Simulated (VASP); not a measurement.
Wanted: the native input for a VASP 6.6.1 run.

| Item | Value |
| --- | --- |
| Task | relaxation of cell and atoms |
| Functional | PBE |
| Potentials or basis | VASP PAW PBE potentials, release 64 (Tb_3, Ga_d, O), 4f in core |
| Cutoff | 600 eV |
| k mesh | 4 × 4 × 5 |
| Occupations | gaussian, width 0.2 eV |
| Spin | no spin polarisation |
| Dipole correction | no |
| Further INCAR settings | ALGO = Normal; EDIFF = 1e-07; IBRION = 2; EDIFFG = -0.08; NSW = 36; ISIF = 3 |

The structure of TbGa2O3 lies in POSCAR:

```
TbGa2O3
1.0
    2.7831470500     -4.8047986500      0.0000000000
    2.7831470500      4.8047986500      0.0000000000
   -0.0196538400      0.0000000000      3.2173370000
Tb Ga O
1 2 3
Direct
    0.0000000000      0.0000000000      0.0000000000
    0.6639999900      0.3360000100      0.0000000000
    0.3360000100      0.6639999900      0.0000000000
    0.5000000000      0.5000000000      0.5000000000
    0.0000000000      0.5000000000      0.5000000000
    0.5000000000      0.0000000000      0.5000000000
```

The cell was generated, and may not be a known phase.

The input as run:

INCAR

```
  PREC = Accurate
  ENCUT = 600
  EDIFF = 1E-7
  ISMEAR = 0
  SIGMA = 0.2
  LREAL = F
  LASPH = T
  NELM = 200
  ALGO = Normal
  ISIF = 3
  LWAVE = F
  LCHARG = F
  GGA = PE
  IBRION = 2
  NSW = 36
  EDIFFG = -0.08
  GGA_COMPAT = F
  NELMIN = 4
  LMAXMIX = 6
```

KPOINTS

```
Automatic mesh
0
Gamma
  4 4 5
```

Potentials or basis: VASP PAW PBE potentials, release 64 (Tb_3, Ga_d, O), 4f in core.

Launch:

```sh
$ cat potpaw_PBE.64/Tb_3/POTCAR potpaw_PBE.64/Ga_d/POTCAR potpaw_PBE.64/O/POTCAR > POTCAR
$ mpirun -np 1 vasp_std > vasp.out
```

It gave:

```json
{
 "Relaxed volume": "13.32 Å³/atom",
 "Relaxed cell": "a = 5.590 Å, b = 5.590 Å, c = 2.951 Å, α = 90.56°, β = 90.56°, γ = 119.90°",
 "Space group after relaxing (to 0.1 Å)": "C2/m (No. 12)",
 "Energy gained by relaxing": "60.3 meV/atom",
 "Ionic steps": "7",
 "Pressure after relaxing": "-0.2 GPa",
 "Largest force after relaxing": "0.018 eV/Å",
 "Band gap on the k mesh": "zero (an odd number of electrons rules out a gap without spin polarisation)"
}
```

Caveat: the k points lie up to 0.43 Å⁻¹ apart in the final cell, too coarse for converged energies and pressures of a metal; spin-orbit coupling is left out, which moves the levels of the heavy elements; the 4f electrons are frozen in the core, so they carry no moment and show no levels; an odd number of electrons without spin polarisation forces a metal; a magnetic or distorted state may lie lower; the run has no spin polarisation.

Wall time 6 min on 1 thread of Intel(R) Xeon(R) 6975P-C (Granite Rapids) (shared host), peak memory 0.31 GiB.
